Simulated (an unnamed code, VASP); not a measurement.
**One calculation of AlN, two programs**

INCAR

```
PREC = Accurate ; ENCUT = 600
EDIFF = 1E-6 ; ISMEAR = -1
SIGMA = 0.01 ; LREAL = F
LASPH = T ; NELM = 120
ALGO = Normal ; ISIF = 2
LWAVE = F ; LCHARG = T
LELF = T ; LVHAR = T
NBANDS = 11 ; GGA_COMPAT = F
```

Contents of KPOINTS:

```
Automatic mesh
0
Gamma
  12 12 12
```

The input POSCAR:

```
AlN
1.0
   -0.0395600000      1.9582200000      1.9582200000
    1.9582200000     -0.0395600000      1.9582200000
    1.9582200000      1.9582200000     -0.0395600000
Al N
1 1
Direct
    0.0000000000      0.0000000000      0.0000000000
    0.5000000000      0.5000000000      0.5000000000
```

Input for the unnamed code:

```yaml
crystal:
  lattice:
    - [-0.03956, 1.95822, 1.95822]
    - [1.95822, -0.03956, 1.95822]
    - [1.95822, 1.95822, -0.03956]
  atoms:
    - { symbol: Al, position: [0.0, 0.0, 0.0] }
    - { symbol: "N", position: [0.5, 0.5, 0.5] }
kpoints:
  mp_grid: { grid: [12, 12, 12] }
  band_path:
    path:
      - [0.0, 0.0, 0.0]
      - [0.5, 0.5, 0.5]
      - [0.2551801333, 0.5, 0.7448198667]
      - [-0.2551801333, 0.2551801333, 0.5]
      - [0.0, 0.0, 0.5]
      - [0.0, 0.0, 0.0]
      - [-0.3775900666, 0.0, 0.3775900666]
      - [0.0, 0.3775900666, 0.6224099334]
      - [0.0, 0.5, 0.5]
    npoints: 5
scf:
  occupations: { method: fermi_dirac, width: 0.01 }
hamiltonian:
  xc: lda
  pseudopotentials: { kind: all_electron, lapw: { basis_error: 0.0005 } }
output:
  forces: true
  stress: true
  eigenvalues: true
```

Change from the starting cell: equal xy, yz and zx shear strains of -2 %.

Alike in both runs: task single point; functional LDA; k mesh 12 × 12 × 12; occupations fermi-dirac, width 0.01 eV; no spin polarisation.

|  | VASP | unnamed code |
| --- | --- | --- |
| version | VASP 6.6.1 | unnamed code |
| potentials or method | VASP PAW LDA potentials, release 64 (Al, N), cutoff 600 eV | all-electron LAPW, scalar-relativistic |

The unnamed code gave:

```
gap on the k mesh at the Fermi level (eV)                     : 4.47
pressure (GPa)                                                : 12.6
traceless stress, the component that is largest in VASP (GPa) : 6.70
```

Q: What did VASP give for the same quantities?

A: gap on the k mesh at the Fermi level (eV): 4.46; pressure (GPa): 13.3; traceless stress, the component that is largest in VASP (GPa): 6.70.

LDA's correlation is that of Perdew and Zunger in VASP and of Perdew and Wang (1992) in the unnamed code. The unnamed code ran all-electron here, and VASP with PAW potentials.

Time and hardware:

- unnamed code: 16 s of wall time on 1 thread of an Arm Neoverse V2, started by `dft run input.yaml --threads 1 --pin off --max-ram 3072MiB --backend cpu --events-out ev --progress --plain --runs-dir out`.

Each time is that of a single run on a host shared with other jobs, which can slow it. A time includes anything else that the run computed. The unnamed code was a development build. These times show the scale of the cost.
